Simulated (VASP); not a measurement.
BaAlGeH, 4 atoms in the cell. It takes space group P3m1 (No. 156, trigonal). The conventional cell has a = 4.328 Å, b = 4.328 Å, c = 5.068 Å, α = 90.00°, β = 90.00°, γ = 120.00°. Within 3.5 Å of Ba (site symmetry 3m) lie 3 H at 2.57 Å and 3 Ge at 3.40 Å and 3 Al at 3.42 Å. Al (site symmetry 3m) has 1 H at 1.74 Å within 2.3 Å. Ge (site symmetry 3m) has 3 Al at 2.53 Å and 3 H at 3.31 Å and 3 Ba at 3.40 Å within 3.4 Å. Within 2.3 Å of H (site symmetry 3m) lie 1 Al at 1.74 Å.  This cell differs from its parent crystal: z stretched by -0.5 %, x and y held.

| Quantity | Value |
| --- | --- |
| Program | VASP 6.6.1 |
| Task | single point |
| Functional | PBEsol |
| Potentials or basis | VASP PAW PBE potentials, release 64 (Ba_sv, Al, Ge_d, H) |
| Cutoff | 500 eV |
| k mesh | 6 × 6 × 4 |
| Occupations | gaussian, width 0.01 eV |
| Spin | no spin polarisation |
| Dipole correction | no |
| Further INCAR settings | ALGO = Normal; EDIFF = 1e-06; NBANDS = 22 |

Potentials or basis: VASP PAW PBE potentials, release 64 (Ba_sv, Al, Ge_d, H).

Run with:

```bash
$ cat potpaw_PBE.64/Ba_sv/POTCAR potpaw_PBE.64/Al/POTCAR potpaw_PBE.64/Ge_d/POTCAR potpaw_PBE.64/H/POTCAR > POTCAR
$ mpirun -np 1 vasp_std > vasp.out
```

Hardware: 1 thread of Intel(R) Xeon(R) Processor (Emerald Rapids), with other jobs on the host.

Q: Estimate the wall time of this run.

A: It took 54 s on 1 thread of Intel(R) Xeon(R) Processor (Emerald Rapids) (shared host), peak memory 0.22 GiB. Counts: scf iterations 12, k points 24.
